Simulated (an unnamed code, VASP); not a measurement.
## Two plane-wave programs on B

INCAR

```
  ALGO = Normal
  EDIFF = 1E-6
  ENCUT = 420
  GGA = PE
  GGA_COMPAT = F
  ISIF = 2
  ISMEAR = -1
  ISPIN = 2
  LASPH = T
  LCHARG = T
  LELF = T
  LORBIT = 11
  LREAL = F
  LVHAR = T
  LWAVE = F
  MAGMOM = 1
  NBANDS = 12
  NELM = 200
  PREC = Accurate
  SIGMA = 0.1
```

The input KPOINTS:

```
k-points
0
Gamma
  1 1 1
```

Contents of POSCAR:

```
B
1.0
    9.0360000000      0.0000000000      0.0000000000
    0.0000000000      9.1364000000      0.0000000000
    0.0000000000      0.0000000000      9.2368000000
B
1
Direct
    0.5210000000      0.5105000000      0.4930000000
```

Input for the unnamed code:

```yaml
crystal:
  lattice:
    - [9.036, 0.0, 0.0]
    - [0.0, 9.1364, 0.0]
    - [0.0, 0.0, 9.2368]
  atoms:
    - { symbol: B, position: [0.521, 0.5105, 0.493], spin: 1.0 }
kpoints:
  mp_grid: { grid: [1, 1, 1], shift: [0, 0, 0] }
hamiltonian:
  xc: pbe
  pseudopotentials: { kind: paw }
magnetization:
  spin_polarized: true
scf:
  occupations: { method: fermi_dirac, width: 0.1 }
```

Alike in both runs: task single point; functional PBE; k mesh 1 × 1 × 1; occupations fermi-dirac, width 0.1 eV; collinear spin.

|  | VASP | unnamed code |
| --- | --- | --- |
| version | VASP 6.6.1 | unnamed-code development build ahead of 0.2.0 |
| potentials or method | VASP PAW PBE potentials, release 64 (B) | PAW (an earlier, plane waves, scalar-relativistic |
| plane-wave cutoff (eV) | 420 | 710 |

VASP gave:

```
net moment per atom (μB)                                      : 1.00
size of the moment on the site where the two differ most (μB) : 0.42
```

Q: Estimate the unnamed code's values.

A: net moment per atom (μB): 1.00; size of the moment on the site where the two differ most (μB): 1.00.

Site moments also hang on the region over which each program counts them. The unnamed code's warnings: negative dielectric reading.
